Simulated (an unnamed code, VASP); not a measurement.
# One calculation of PtAuC4N4, two programs

File INCAR:

```
  PREC = Accurate
  ENCUT = 700
  EDIFF = 1E-6
  ISMEAR = 0
  SIGMA = 0.1
  LREAL = False
  LASPH = True
  NELM = 200
  ALGO = Normal
  ISIF = 2
  LWAVE = False
  LCHARG = False
  ISPIN = 2
  MAGMOM = 1 0 0 0 0 1 0 0 0 0
  LORBIT = 11
  LMAXMIX = 4
  GGA = PE
  NBANDS = 52
  GGA_COMPAT = False
```

Contents of KPOINTS:

```
regular mesh
0
Gamma
  4 4 4
```

The input POSCAR:

```
PtAuC4N4
1.0
    5.8826218900      0.0000000000      0.0000000000
    0.0000000000      5.8826218900      0.0000000000
    0.0000000000      0.0000000000      5.8826218900
Pt C Au N
1 4 1 4
Direct
    0.0000000000      0.0000000000      0.0000000000
    0.1881440800      0.1881440800      0.1881440800
    0.1881440800      0.8118559200      0.8118559200
    0.8118559200      0.1881440800      0.8118559200
    0.8118559200      0.8118559200      0.1881440800
    0.5000000000      0.5000000000      0.5000000000
    0.3029738000      0.3029738000      0.3029738000
    0.3029738000      0.6970262000      0.6970262000
    0.6970262000      0.3029738000      0.6970262000
    0.6970262000      0.6970262000      0.3029738000
```

Input for the unnamed code:

```yaml
crystal:
  lattice:
    - [5.88262189, 0.0, 0.0]
    - [0.0, 5.88262189, 0.0]
    - [0.0, 0.0, 5.88262189]
  atoms:
    - { symbol: Pt, position: [0.0, 0.0, 0.0], spin: 1.0 }
    - { symbol: C, position: [0.18814408, 0.18814408, 0.18814408] }
    - { symbol: C, position: [0.18814408, 0.81185592, 0.81185592] }
    - { symbol: C, position: [0.81185592, 0.18814408, 0.81185592] }
    - { symbol: C, position: [0.81185592, 0.81185592, 0.18814408] }
    - { symbol: Au, position: [0.5, 0.5, 0.5], spin: 1.0 }
    - { symbol: "N", position: [0.3029738, 0.3029738, 0.3029738] }
    - { symbol: "N", position: [0.3029738, 0.6970262, 0.6970262] }
    - { symbol: "N", position: [0.6970262, 0.3029738, 0.6970262] }
    - { symbol: "N", position: [0.6970262, 0.6970262, 0.3029738] }
basis:
  ecutwfc: 420
kpoints:
  mp_grid: { grid: [4, 4, 4] }
hamiltonian:
  xc: pbe
scf:
  occupations: { method: gaussian, width: 0.1 }
  lower_state_search: "off"
output:
  forces: true
  stress: true
  eigenvalues: true
  populations: true
magnetization:
  spin_polarized: true
```

Alike in both runs: task single point; functional PBE; k mesh 4 × 4 × 4; occupations gaussian, width 0.1 eV; collinear spin.

|  | VASP | unnamed code |
| --- | --- | --- |
| version | VASP 6.6.1 | unnamed code |
| potentials or method | VASP PAW PBE potentials, release 64 (Pt_sv_GW, C, Au_sv_GW, N) | scalar-relativistic, plane waves, PAW |
| plane-wave cutoff (eV) | 700 | 420 |
| valence electrons in the cell | 73 | 73 |

The unnamed code gave:

| Property | Result |
| --- | --- |
| gap on the k mesh at the Fermi level (eV) | none |
| pressure (GPa) | 7.4 |
| rms of the force components (eV/Å) | 0.113 |
| net moment per atom (μB) | 0.07 |
| size of the moment on the site where the two differ most (μB) | 0.15 |

Question: What did VASP give for the same quantities?

Answer: gap on the k mesh at the Fermi level (eV): none; pressure (GPa): 7.6; rms of the force components (eV/Å): 0.067; net moment per atom (μB): 0.07; size of the moment on the site where the two differ most (μB): 0.22.

Site moments also hang on the region over which each program counts them. Atom by atom the forces differ by 0.168 eV/Å (rms over components). A gap of «none» marks a metal or a gap that the smearing closes. One of these differences is far larger than is usual between the two programs; its cause wasn't traced.

Neither program's run includes spin-orbit coupling. Noted on VASP's run: the standard files for N, O and F lose accuracy on very short bonds.

How long it took:

- unnamed code: 16 s of wall time on 1 thread of an Intel Xeon 6975P-C (Granite Rapids), started by `dft run input.yaml --threads 1 --pin off --max-ram 2560MiB --backend cpu --events-out ev --progress --plain --runs-dir out`.

Each time is that of a single run on a shared host, so it is rough. A run may also have computed things that aren't shown. The unnamed code was a development build.
